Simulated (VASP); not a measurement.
# CdO (Fm-3m) in VASP: single point with PBE

Aim: the single point of CdO with PBE.

Everything below comes from runs of VASP 6.6.1. Logs are shortened: lines on timing, memory, paths and dates and some standing lists are left out, and cuts for length are marked.

### Step 1. The cell of the first run

The structure is cubic, space group Fm-3m (No. 225). The conventional cell has a = 4.690 Å, b = 4.690 Å, c = 4.690 Å, α = 90.00°, β = 90.00°, γ = 90.00°. Cd (site symmetry m-3m) has 6 O at 2.34 Å within 3.1 Å. O (site symmetry m-3m) has 6 Cd at 2.34 Å within 3.1 Å.

### Step 2. Single point, PBE

The input, POSCAR:

```
CdO
1.0
    0.0000000000      2.3448538818      2.3448538818
    2.3448538818      0.0000000000      2.3448538818
    2.3448538818      2.3448538818      0.0000000000
Cd O
1 1
Direct
    0.0000000000      0.0000000000      0.0000000000
    0.5000000000      0.5000000000      0.5000000000
```

The input, INCAR.step1:

```
PREC     = Accurate       # precision mode
ENCUT    = 520            # plane-wave cutoff, eV
EDIFF    = 1E-6           # SCF threshold, eV
ISMEAR   = 0              # smearing method
SIGMA    = 0.1            # smearing width, eV
LREAL    = F              # projectors in reciprocal space
LASPH    = T              # aspherical terms in the spheres
NELM     = 120            # most SCF steps
ALGO     = Normal         # electronic algorithm
ISIF     = 2              # what is computed and relaxed
LWAVE    = F              # write WAVECAR
LCHARG   = T              # write CHGCAR
GGA      = PE             # functional
NBANDS   = 20             # bands
GGA_COMPAT= F            
NEDOS    = 2001           # points of the DOS
LORBIT   = 11             # projections on sites
```

The input, KPOINTS.step1:

```
regular mesh
0
Gamma
  16 16 16
```

The input, INCAR.step2:

```
PREC     = Accurate       # precision mode
ENCUT    = 520            # plane-wave cutoff, eV
EDIFF    = 1E-6           # SCF threshold, eV
ISMEAR   = -5             # smearing method
SIGMA    = 0.1            # smearing width, eV
LREAL    = F              # projectors in reciprocal space
LASPH    = T              # aspherical terms in the spheres
NELM     = 120            # most SCF steps
ALGO     = Normal         # electronic algorithm
ISIF     = 2              # what is computed and relaxed
LWAVE    = F              # write WAVECAR
LCHARG   = F              # write CHGCAR
GGA      = PE             # functional
LORBIT   = 10             # projections on sites
NBANDS   = 20             # bands
NEDOS    = 1001           # points of the DOS
ICHARG   = 11             # starting density
GGA_COMPAT= F
```

The input, KPOINTS.step2:

```
regular mesh
0
Gamma
  24 24 24
```

Potentials or basis: VASP PAW PBE potentials, release 64 (Cd_sv_GW, O).

Started as:

```
$ cat potpaw_PBE.64/Cd_sv_GW/POTCAR potpaw_PBE.64/O/POTCAR > POTCAR
$ cp INCAR.step1 INCAR
$ cp KPOINTS.step1 KPOINTS
$ mpirun -np 1 vasp_std > vasp.out
$ cp INCAR.step2 INCAR
$ cp KPOINTS.step2 KPOINTS
$ mpirun -np 1 vasp_std > vasp.out
```

OUTCAR:

```text
PREC = Accurate
   ENCUT = 520
   EDIFF = 1E-6
   ISMEAR = -5
   LREAL = F
   LASPH = T
   NELM = 120
   ISIF = 2
   GGA = PE
   LORBIT = 10
   ICHARG = 11

 ion  position               nearest neighbor table
   1  0.000  0.000  0.000-
   2  0.500  0.500  0.500-

  LATTYP: Found a face centered cubic cell.
 ALAT       =     4.6897077636

  Lattice vectors:

 A1 = (   0.0000000000,   2.3448538818,   2.3448538818)
 A2 = (   2.3448538818,   0.0000000000,   2.3448538818)
 A3 = (   2.3448538818,   2.3448538818,   0.0000000000)

Analysis of symmetry for initial positions (statically):
=====================================================================
 Subroutine PRICEL returns:
 Original cell was already a primitive cell.

 Routine SETGRP: Setting up the symmetry group for a
 face centered cubic supercell.

 Subroutine GETGRP returns: Found 48 space group operations
 (whereof 48 operations were pure point group operations)
 out of a pool of 48 trial point group operations.

The static configuration has the point symmetry O_h .

Analysis of symmetry for dynamics (positions and initial velocities):
=====================================================================
 Subroutine PRICEL returns:
 Original cell was already a primitive cell.

 Routine SETGRP: Setting up the symmetry group for a
 face centered cubic supercell.

 Subroutine GETGRP returns: Found 48 space group operations
 (whereof 48 operations were pure point group operations)
 out of a pool of 48 trial point group operations.

The dynamic configuration has the point symmetry O_h .

 Subroutine INISYM returns: Found 48 space group operations
 (whereof 48 operations are pure point group operations),
 and found     1 'primitive' translations

----------------------------------------------------------------------------------------

                                     Primitive cell

  volume of cell :      25.7856

  direct lattice vectors                    reciprocal lattice vectors
     0.000000000  2.344853882  2.344853882    -0.213232903  0.213232903  0.213232903
     2.344853882  0.000000000  2.344853882     0.213232903 -0.213232903  0.213232903
     2.344853882  2.344853882  0.000000000     0.213232903  0.213232903 -0.213232903

  length of vectors
[... 86 lines left out ...]
   EDIFFG = 0.1E-04   stopping-criterion for IOM
   NSW    =      0    number of steps for IOM
   IBRION =     -1    ionic relax: 0-MD 1-quasi-New 2-CG
   NFREE  =      0    steps in history (QN), initial steepest desc. (CG)
   ISIF   =      2    stress and relaxation
   ISYM   =      2    0-nonsym 1-usesym 2-fastsym
   POTIM  = 0.5000    time-step for ionic-motion
   TEBEG  =    0.0;   TEEND  =   0.0 temperature during run
   PSTRESS=    0.0 pullay stress
   NELECT =      26.0000    total number of electrons
   NUPDOWN=      -1.0000    fix difference up-down
   EMIN   =  10.00;   EMAX   =-10.00  energy-range for DOS
   EFERMI =   0.00;   METHOD = LEGACY
   ISMEAR =    -5;   SIGMA  =   0.10  broadening in eV -4-tet -1-fermi 0-gaus
   EFERMI_NEDOS =   21; number of points for ismear=-14 and -15
   IALGO  =     38    algorithm
   IMIX   =      4    mixing-type and parameters
     AMIX     =   0.40;   BMIX     =  1.00
     AMIX_MAG =   1.60;   BMIX_MAG =  1.00
  volume/ion in A,a.u.               =      12.89        87.00
  Fermi-wavevector in a.u.,A,eV,Ry     =   1.641623  3.102218 36.666707  2.694927
  Thomas-Fermi vector in A             =   2.732063
   LORBIT       =     10    0 simple, 1 ext, 2 COOP (PROOUT), +10 PAW based schemes
   GGA     = PE    functional components
   LHFCALC =     F    Hartree Fock is set to
   AEXX    =    0.0000 exact exchange contribution
   IVDW    =     0    specifies the selected vdW correction
   LEPSILON=     F    determine dielectric tensor
   LRPA    =     F    only Hartree local field effects (RPA)
 non-spin polarized calculation
 Fermi weights with tetrahedron method with Bloechl corrections
  energy-cutoff  :      520.00
  volume of cell :       25.79
 maximum number of plane-waves:       725
 NGX is ok and might be reduce to    28

 number of electron      26.0000002 magnetization

 Free energy of the ion-electron system (eV)
  ---------------------------------------------------
  ext. energy  EPLUGINS =         0.00000000
  ---------------------------------------------------
  free energy    TOTEN  =        -7.79724933 eV

  energy without entropy =       -7.79724933  energy(sigma->0) =       -7.79724933

 E-fermi :   5.0489     XC(G=0): -11.9487

 val. band max:        5.0651249892   @ k =   0.5000   0.0000   0.0000
 cond. band min:       5.0249951470   @ k =   0.0417   0.0417   0.0000
 fundamental gap:     -0.0401298423
 Fermi energy:         5.0489212433

 k-point     1 :       0.0000    0.0000    0.0000
  band No.  band energies     occupation
      1     -95.3737      2.00000
      2     -56.4628      2.00000
      3     -56.4628      2.00000
      4     -56.4628      2.00000
      5     -12.3398      2.00000
      6      -1.6506      2.00000
[... 541 lines left out ...]
     19      25.6159      0.00000
     20      26.7209      0.00000

 [... further k-points ...]

------------------------ aborting loop because EDIFF is reached ----------------------------------------

  FORCE on cell =-STRESS in cart. coord.  units (eV):
  Direction    XX          YY          ZZ          XY          YZ          ZX
  --------------------------------------------------------------------------------------
  -------------------------------------------------------------------------------------
  Total        0.7562997      0.7562997      0.7562997      0.0000000      0.0000000     -0.0000000
  in kB       46.9923516     46.9923516     46.9923516      0.0000000      0.0000000     -0.0000000
  external PRESSURE =      46.9923516 kB  Pullay stress =       0.0000000 kB

 VOLUME and BASIS-vectors are now :
 -----------------------------------------------------------------------------
  energy-cutoff  :      520.00
  volume of cell :       25.79
      direct lattice vectors                 reciprocal lattice vectors
     0.000000000  2.344853882  2.344853882    -0.213232903  0.213232903  0.213232903
     2.344853882  0.000000000  2.344853882     0.213232903 -0.213232903  0.213232903
     2.344853882  2.344853882  0.000000000     0.213232903  0.213232903 -0.213232903

 POSITION                                       TOTAL-FORCE (eV/Angst)
 -----------------------------------------------------------------------------------
      0.00000      0.00000      0.00000        -0.000000      0.000000     -0.000000
      2.34485      2.34485      2.34485         0.000000     -0.000000      0.000000
 -----------------------------------------------------------------------------------
    total drift:                                0.000000      0.000000      0.000000

  FREE ENERGIE OF THE ION-ELECTRON SYSTEM (eV)
  ---------------------------------------------------
  free  energy   TOTEN  =        -7.7972493290 eV

  energy  without entropy=       -7.7972493290  energy(sigma->0) =       -7.79724933

 total charge

# of ion       s       p       d       f       tot
--------------------------------------------------
    1        2.207   6.163   9.269   0.014  17.653
    2        1.573   3.364   0.000   0.000   4.937
--------------------------------------------------
tot          3.780   9.527   9.269   0.014  22.590
```

Wall time 5.8 min (1 thread of AMD EPYC 7R43 (Zen 3), shared host); peak memory 0.32 GiB.

Results:

```yaml
Valence_electrons_inside_the_program's_atomic_spheres: Cd 17.65; O 4.94
```

Levels at points of the mesh, in eV from the Fermi level:
```csv
k point,band 11,band 12,band 13,band 14,band 15,band 16
"(0.00, 0.00, 0.00)",-1.37,-1.37,-1.37,-0.38,14.54,17.09
"(0.50, 0.00, 0.00)",-3.80,0.02,0.02,4.46,7.38,11.93
"(0.50, 0.50, 0.00)",-4.34,-2.33,-2.33,3.95,8.56,11.27
```
